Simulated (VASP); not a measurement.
# HgTe (P3_221) in VASP: further runs

Runs on HgTe. Level: PBEsol. Tasks: single point.

Everything below comes from runs of VASP 6.6.1. Logs are shortened: lines on timing, memory, paths and dates and some standing lists are left out, and cuts for length are marked.

**1. The cell of the first run**

Symmetry: P3_221, No. 154, trigonal system. Conventional cell: a = 4.624 Å, b = 4.624 Å, c = 10.321 Å, α = 90.00°, β = 90.00°, γ = 120.00°. Hg (site symmetry 2) has 6 Te at 2.69 to 3.65 Å within 3.7 Å. Within 3.7 Å of Te (site symmetry 2) lie 6 Hg at 2.69 to 3.65 Å.

**2. Single point, PBEsol**

Input file INCAR:

```
PREC = Accurate ; ENCUT = 500
EDIFF = 1E-6 ; ISMEAR = 0
SIGMA = 0.1 ; LREAL = False
LASPH = True ; NELM = 120
ALGO = Normal ; ISIF = 2
LWAVE = False ; LCHARG = False
GGA = PS ; NBANDS = 36
GGA_COMPAT = False
```

Input file KPOINTS:

```
regular mesh
0
Gamma
  5 5 2
```

Input file POSCAR:

```
HgTe
1.0
    4.6237398952      0.0000000000      0.0000000000
   -2.3118699476      4.0042758409      0.0000000000
    0.0000000000      0.0000000000     10.3205366547
Hg Te
3 3
Direct
    0.6883190000      0.6883190000      0.0000000000
    0.3116810000      0.0000000000      0.6666666667
    0.0000000000      0.3116810000      0.3333333333
    0.5137170000      0.5137170000      0.5000000000
    0.4862830000      0.0000000000      0.1666666667
    0.0000000000      0.4862830000      0.8333333333
```

Potentials or basis: VASP PAW PBE potentials, release 64 (Hg, Te).

On the command line:

```
$ cat potpaw_PBE.64/Hg/POTCAR potpaw_PBE.64/Te/POTCAR > POTCAR
$ mpirun -np 1 vasp_std > vasp.out
```

OUTCAR:

```text
PREC = Accurate
   ENCUT = 500
   EDIFF = 1E-6
   ISMEAR = 0
   LREAL = False
   LASPH = True
   NELM = 120
   ISIF = 2
   GGA = PS

 ion  position               nearest neighbor table
   1  0.688  0.688  0.000-   5 2.69   6 2.69   5 3.31   6 3.31   6 3.65   5 3.65
   2  0.312  0.000  0.667-   6 2.69   4 2.69   6 3.31   4 3.31   6 3.65   4 3.65
   3  0.000  0.312  0.333-   5 2.69   4 2.69   5 3.31   4 3.31   4 3.65   5 3.65
   4  0.514  0.514  0.500-   2 2.69   3 2.69   2 3.31   3 3.31   3 3.65   2 3.65
   5  0.486  0.000  0.167-   3 2.69   1 2.69   3 3.31   1 3.31   3 3.65   1 3.65
   6  0.000  0.486  0.833-   2 2.69   1 2.69   2 3.31   1 3.31   1 3.65   2 3.65

  LATTYP: Found a hexagonal cell.
 ALAT       =     4.6237398952
 C/A-ratio  =     2.2320755251

  Lattice vectors:

 A1 = (   4.6237398952,   0.0000000000,   0.0000000000)
 A2 = (  -2.3118699476,   4.0042758409,   0.0000000000)
 A3 = (   0.0000000000,   0.0000000000,  10.3205366547)

Analysis of symmetry for initial positions (statically):
=====================================================================
 Subroutine PRICEL returns:
 Original cell was already a primitive cell.

 Routine SETGRP: Setting up the symmetry group for a
 hexagonal supercell.

 Subroutine GETGRP returns: Found  6 space group operations
 (whereof  2 operations were pure point group operations)
 out of a pool of 24 trial point group operations.

The static configuration has the point symmetry C_2 .
 The point group associated with its full space group is D_3 .

Analysis of symmetry for dynamics (positions and initial velocities):
=====================================================================
 Subroutine PRICEL returns:
 Original cell was already a primitive cell.

 Routine SETGRP: Setting up the symmetry group for a
 hexagonal supercell.

 Subroutine GETGRP returns: Found  6 space group operations
 (whereof  2 operations were pure point group operations)
 out of a pool of 24 trial point group operations.

The dynamic configuration has the point symmetry C_2 .
 The point group associated with its full space group is D_3 .

 Subroutine INISYM returns: Found  6 space group operations
 (whereof  2 operations are pure point group operations),
 and found     1 'primitive' translations

----------------------------------------------------------------------------------------

                                     Primitive cell

  volume of cell :     191.0819

  direct lattice vectors                    reciprocal lattice vectors
     4.623739895  0.000000000  0.000000000     0.216275141  0.124866523  0.000000000
    -2.311869948  4.004275841  0.000000000     0.000000000  0.249733045  0.000000000
     0.000000000  0.000000000 10.320536655     0.000000000  0.000000000  0.096894186

  length of vectors
     4.623739895  4.623739576 10.320536655     0.249733028  0.249733045  0.096894186

  position of ions in fractional coordinates (direct lattice)
     0.688319000  0.688319000  0.000000000
     0.311681000  0.000000000  0.666666667
     0.000000000  0.311681000  0.333333333
     0.513717000  0.513717000  0.500000000
     0.486283000  0.000000000  0.166666667
     0.000000000  0.486283000  0.833333333

  ion indices of the primitive-cell ions
   primitive index   ion index
                 1           1
                 2           2
                 3           3
                 4           4
                 5           5
                 6           6

----------------------------------------------------------------------------------------

 KPOINTS: regular mesh

Automatic generation of k-mesh.
 Grid dimensions read from file:
 generate k-points for:    5    5    2

 Generating k-lattice:

  Cartesian coordinates                     Fractional coordinates (reciprocal lattice)
     0.043255028  0.024973305  0.000000000     0.200000000  0.000000000  0.000000000
     0.000000000  0.049946609  0.000000000     0.000000000  0.200000000  0.000000000
     0.000000000  0.000000000  0.048447093     0.000000000  0.000000000  0.500000000

  Length of vectors
     0.049946606  0.049946609  0.048447093

  Shift w.r.t. Gamma in fractional coordinates (k-lattice)
     0.000000000  0.000000000  0.000000000

 Subroutine IBZKPT returns following result:
 ===========================================

 Found     10 irreducible k-points:

 Following reciprocal coordinates:
            Coordinates               Weight
  0.000000  0.000000  0.000000      1.000000
  0.200000  0.000000  0.000000      6.000000
  0.400000  0.000000  0.000000      6.000000
  0.200000  0.200000  0.000000      6.000000
  0.400000  0.200000  0.000000      6.000000
  0.000000  0.000000  0.500000      1.000000
  0.200000  0.000000  0.500000      6.000000
  0.400000  0.000000  0.500000      6.000000
  0.200000  0.200000  0.500000      6.000000
  0.400000  0.200000  0.500000      6.000000
   k-points           NKPTS =     10   k-points in BZ     NKDIM =     10   number of bands    NBANDS=     36
   number of dos      NEDOS =    301   number of ions     NIONS =      6
   total plane-waves  NPLWV = 103680
   dimension x,y,z NGX =    36 NGY =   36 NGZ =   80
   dimension x,y,z NGXF=    72 NGYF=   72 NGZF=  160
   ions per type =               3   3
   NGX,Y,Z   is equivalent  to a cutoff of  12.94, 12.94, 12.89 a.u.
   NGXF,Y,Z  is equivalent  to a cutoff of  25.89, 25.89, 25.77 a.u.
 SYSTEM =  unknown system
   PREC   = accura    normal or accurate (medium, high low for compatibility)
   ISTART =      0    job   : 0-new  1-cont  2-samecut
   ICHARG =      2    charge: 1-file 2-atom 10-const
   ISPIN  =      1    spin polarized calculation?
   LNONCOLLINEAR =      F non collinear calculations
   LSORBIT =      F    spin-orbit coupling
   LASPH  =      T    aspherical Exc in radial PAW
   ENCUT  =  500.0 eV  36.75 Ry    6.06 a.u.   8.43  8.43 18.82*2*pi/ulx,y,z
   NELM   =    120;   NELMIN=  2; NELMDL= -5     # of ELM steps
   EDIFF  = 0.1E-05   stopping-criterion for ELM
   LREAL  =      F    real-space projection
   EDIFFG = 0.1E-04   stopping-criterion for IOM
   NSW    =      0    number of steps for IOM
   IBRION =     -1    ionic relax: 0-MD 1-quasi-New 2-CG
   NFREE  =      0    steps in history (QN), initial steepest desc. (CG)
   ISIF   =      2    stress and relaxation
   ISYM   =      2    0-nonsym 1-usesym 2-fastsym
   POTIM  = 0.5000    time-step for ionic-motion
   TEBEG  =    0.0;   TEEND  =   0.0 temperature during run
   PSTRESS=    0.0 pullay stress
   NELECT =      54.0000    total number of electrons
   NUPDOWN=      -1.0000    fix difference up-down
   EMIN   =  10.00;   EMAX   =-10.00  energy-range for DOS
   EFERMI =   0.00;   METHOD = LEGACY
   ISMEAR =     0;   SIGMA  =   0.10  broadening in eV -4-tet -1-fermi 0-gaus
   EFERMI_NEDOS =   21; number of points for ismear=-14 and -15
   IALGO  =     38    algorithm
   IMIX   =      4    mixing-type and parameters
     AMIX     =   0.40;   BMIX     =  1.00
     AMIX_MAG =   1.60;   BMIX_MAG =  1.00
  volume/ion in A,a.u.               =      31.85       214.91
  Fermi-wavevector in a.u.,A,eV,Ry     =   1.074318  2.030167 15.703290  1.154159
  Thomas-Fermi vector in A             =   2.210143
   LORBIT       =      0    0 simple, 1 ext, 2 COOP (PROOUT), +10 PAW based schemes
   GGA     = PS    functional components
   LHFCALC =     F    Hartree Fock is set to
   AEXX    =    0.0000 exact exchange contribution
   IVDW    =     0    specifies the selected vdW correction
   LEPSILON=     F    determine dielectric tensor
   LRPA    =     F    only Hartree local field effects (RPA)
 non-spin polarized calculation
 Gauss-broadening in eV      SIGMA  =   0.10
  energy-cutoff  :      500.00
  volume of cell :      191.08
 maximum number of plane-waves:      4891
 NGX is ok and might be reduce to    36
   NGX = 17   NGY = 17   NGZ = 37

 number of electron      54.0000001 magnetization

 Free energy of the ion-electron system (eV)
  ---------------------------------------------------
  ext. energy  EPLUGINS =         0.00000000
  ---------------------------------------------------
  free energy    TOTEN  =       -12.77745433 eV

  energy without entropy =      -12.77745430  energy(sigma->0) =      -12.77745431

 E-fermi :   3.6693     XC(G=0):  -9.3946

 val. band max:        3.3318504985   @ k =   0.0000   0.0000   0.5000
 cond. band min:       4.0066999140   @ k =   0.0000   0.0000   0.0000
 fundamental gap:      0.6748494155
 Fermi energy:         3.6692785428

 k-point     1 :       0.0000    0.0000    0.0000
  band No.  band energies     occupation
      1      -8.7358      2.00000
      2      -7.8336      2.00000
      3      -7.8336      2.00000
      4      -4.0567      2.00000
      5      -4.0567      2.00000
      6      -3.7860      2.00000
[... 28 lines left out ...]
     35       7.7749      0.00000
     36       8.5075      0.00000

 k-point     2 :       0.2000    0.0000    0.0000
  band No.  band energies     occupation
      1      -8.5483      2.00000
      2      -7.8089      2.00000
      3      -7.7538      2.00000
      4      -4.0964      2.00000
      5      -4.0732      2.00000
      6      -3.7525      2.00000
[... 28 lines left out ...]
     35       8.0749      0.00000
     36       8.5433      0.00000

 k-point     3 :       0.4000    0.0000    0.0000
  band No.  band energies     occupation
      1      -8.1635      2.00000
      2      -7.8131      2.00000
      3      -7.6193      2.00000
      4      -4.0695      2.00000
      5      -4.0222      2.00000
      6      -3.7611      2.00000
[... 28 lines left out ...]
     35       8.9790      0.00000
     36       9.4394      0.00000

 k-point     4 :       0.2000    0.2000    0.0000
  band No.  band energies     occupation
      1      -8.2557      2.00000
      2      -7.7679      2.00000
      3      -7.6796      2.00000
      4      -4.0924      2.00000
      5      -4.0514      2.00000
      6      -3.6784      2.00000
[... 28 lines left out ...]
     35       8.6901      0.00000
     36       8.9977      0.00000

 k-point     5 :       0.4000    0.2000    0.0000
  band No.  band energies     occupation
      1      -8.0124      2.00000
      2      -7.7772      2.00000
      3      -7.6431      2.00000
      4      -4.0652      2.00000
      5      -4.0365      2.00000
      6      -3.6787      2.00000
[... 28 lines left out ...]
     35       9.1128      0.00000
     36       9.6305      0.00000

 k-point     6 :       0.0000    0.0000    0.5000
  band No.  band energies     occupation
      1      -8.4820      2.00000
      2      -8.4820      2.00000
      3      -7.3665      2.00000
      4      -4.4447      2.00000
      5      -3.8554      2.00000
      6      -3.8554      2.00000
[... 28 lines left out ...]
     35       7.9171      0.00000
     36       8.3302      0.00000

 k-point     7 :       0.2000    0.0000    0.5000
  band No.  band energies     occupation
      1      -8.3428      2.00000
      2      -8.3099      2.00000
      3      -7.4194      2.00000
      4      -4.3989      2.00000
      5      -3.8160      2.00000
      6      -3.7175      2.00000
[... 28 lines left out ...]
     35       8.1282      0.00000
     36       8.5879      0.00000

 k-point     8 :       0.4000    0.0000    0.5000
  band No.  band energies     occupation
      1      -8.0964      2.00000
      2      -7.9604      2.00000
      3      -7.5323      2.00000
      4      -4.3436      2.00000
      5      -3.7812      2.00000
      6      -3.6728      2.00000
[... 28 lines left out ...]
     35       9.0577      0.00000
     36       9.9550      0.00000

 k-point     9 :       0.2000    0.2000    0.5000
  band No.  band energies     occupation
      1      -8.1253      2.00000
      2      -8.0651      2.00000
      3      -7.5003      2.00000
      4      -4.3533      2.00000
      5      -3.7314      2.00000
      6      -3.6668      2.00000
[... 28 lines left out ...]
     35       8.8665      0.00000
     36       9.0288      0.00000

 k-point    10 :       0.4000    0.2000    0.5000
  band No.  band energies     occupation
      1      -7.9716      2.00000
      2      -7.8718      2.00000
      3      -7.5842      2.00000
      4      -4.3291      2.00000
      5      -3.6968      2.00000
      6      -3.6676      2.00000
[... 28 lines left out ...]
     35       8.6408      0.00000
     36       9.8185      0.00000

------------------------ aborting loop because EDIFF is reached ----------------------------------------

  FORCE on cell =-STRESS in cart. coord.  units (eV):
  Direction    XX          YY          ZZ          XY          YZ          ZX
  --------------------------------------------------------------------------------------
  -------------------------------------------------------------------------------------
  Total       -0.4766348     -0.4766347     -0.5117117      0.0000000      0.0000000      0.0000000
  in kB       -3.9964713     -3.9964706     -4.2905828      0.0000000      0.0000000      0.0000000
  external PRESSURE =      -4.0945082 kB  Pullay stress =       0.0000000 kB

 VOLUME and BASIS-vectors are now :
 -----------------------------------------------------------------------------
  energy-cutoff  :      500.00
  volume of cell :      191.08
      direct lattice vectors                 reciprocal lattice vectors
     4.623739895  0.000000000  0.000000000     0.216275141  0.124866523  0.000000000
    -2.311869948  4.004275841  0.000000000     0.000000000  0.249733045  0.000000000
     0.000000000  0.000000000 10.320536655     0.000000000  0.000000000  0.096894186

 POSITION                                       TOTAL-FORCE (eV/Angst)
 -----------------------------------------------------------------------------------
      1.59130      2.75622      0.00000        -0.028165     -0.048783     -0.000000
      1.44113      0.00000      6.88036         0.056330      0.000000      0.000000
     -0.72057      1.24806      3.44018        -0.028165      0.048783     -0.000000
      1.18765      2.05706      5.16027         0.096014      0.166302     -0.000000
      2.24845      0.00000      1.72009        -0.192029      0.000000     -0.000000
     -1.12422      1.94721      8.60045         0.096014     -0.166302     -0.000000
 -----------------------------------------------------------------------------------
    total drift:                               -0.000001     -0.000003      0.000000

  FREE ENERGIE OF THE ION-ELECTRON SYSTEM (eV)
  ---------------------------------------------------
  free  energy   TOTEN  =       -12.7774543266 eV

  energy  without entropy=      -12.7774543009  energy(sigma->0) =      -12.77745431
```

It took 71 s on 1 thread of Intel Xeon 8481C, shared host; peak memory 0.32 GiB.

Results:

```yaml
Free_energy: -12.7775 eV
Pressure: -0.4 GPa
Largest_force: 0.192 eV/Å
Band_gap_on_the_k_mesh: 0.67 eV (least direct gap 0.85 eV)
```

Forces on the atoms (eV/Å):
```
Hg  -0.028 -0.049  0.000
Hg   0.056  0.000  0.000
Hg  -0.028  0.049  0.000
Te   0.096  0.166  0.000
Te  -0.192  0.000  0.000
Te   0.096 -0.166  0.000
```

Caveat: the PAW data sets were made with another functional, which shifts forces and pressure a little; spin-orbit coupling is left out, which moves the levels of the heavy elements. A k mesh can miss the band edges.

**3. Single point, PBEsol**

This run uses another cell than the first one, of 35.93 Å³/atom.

Input file INCAR:

```
SYSTEM = HgTe
  PREC = Accurate
  ENCUT = 500
  EDIFF = 1E-6
  ISMEAR = 0
  SIGMA = 0.1
  LREAL = .False.
  LASPH = .True.
  NELM = 120
  ALGO = Normal
  ISIF = 2
  LWAVE = .False.
  LCHARG = .False.
  GGA = PS
  NBANDS = 36
  GGA_COMPAT = .False.
```

Input file KPOINTS:

```
regular mesh
0
Gamma
  5 5 2
  0 0 0
```

Changes to POSCAR since step 2:

```diff
@@ -2,5 +2,5 @@
 1.0
-    4.6237398952      0.0000000000      0.0000000000
-   -2.3118699476      4.0042758409      0.0000000000
-    0.0000000000      0.0000000000     10.3205366547
+    4.8134457896      0.0000000000      0.0000000000
+   -2.4067228948      4.1685659496      0.0000000000
+    0.0000000000      0.0000000000     10.7439745385
 Hg Te
```

Potentials or basis: VASP PAW PBE potentials, release 64 (Hg, Te).

On the command line:

```
$ cat potpaw_PBE.64/Hg/POTCAR potpaw_PBE.64/Te/POTCAR > POTCAR
$ mpirun -np 1 vasp_std > vasp.out
```

Wall time 100 s (1 thread of Intel Xeon (Emerald Rapids), shared host); peak memory 0.33 GiB.

Results (log left out):

```
Free energy            : -12.3819 eV
Pressure               : -4.3 GPa
Largest force          : 0.529 eV/Å
Band gap on the k mesh : 0.50 eV (least direct gap 0.64 eV)
```

Forces in eV/Å, atoms in the order of the input:
```
Hg   0.010  0.017  0.000
Hg  -0.020  0.000  0.000
Hg   0.010 -0.017  0.000
Te  -0.264 -0.458  0.000
Te   0.529  0.000  0.000
Te  -0.264  0.458  0.000
```

Stress tensor (GPa, compression positive):
```
-4.01  0.00  0.00
 0.00 -4.01  0.00
 0.00  0.00 -4.89
```

Levels at points of the mesh, in eV from the valence-band top:
```csv
k point,band 24,band 25,band 26,band 27,band 28,band 29,band 30,band 31
"(0.00, 0.00, 0.00)",-1.09,-0.16,-0.16,-0.14,0.50,1.97,1.97,3.05
"(0.00, 0.00, 0.50)",-1.13,-0.25,-0.25,0.00,1.23,1.23,2.24,2.36
```

Caveat: the cell stands under tension; the PAW data sets were made with another functional, which shifts forces and pressure a little; spin-orbit coupling is left out, which moves the levels of the heavy elements.
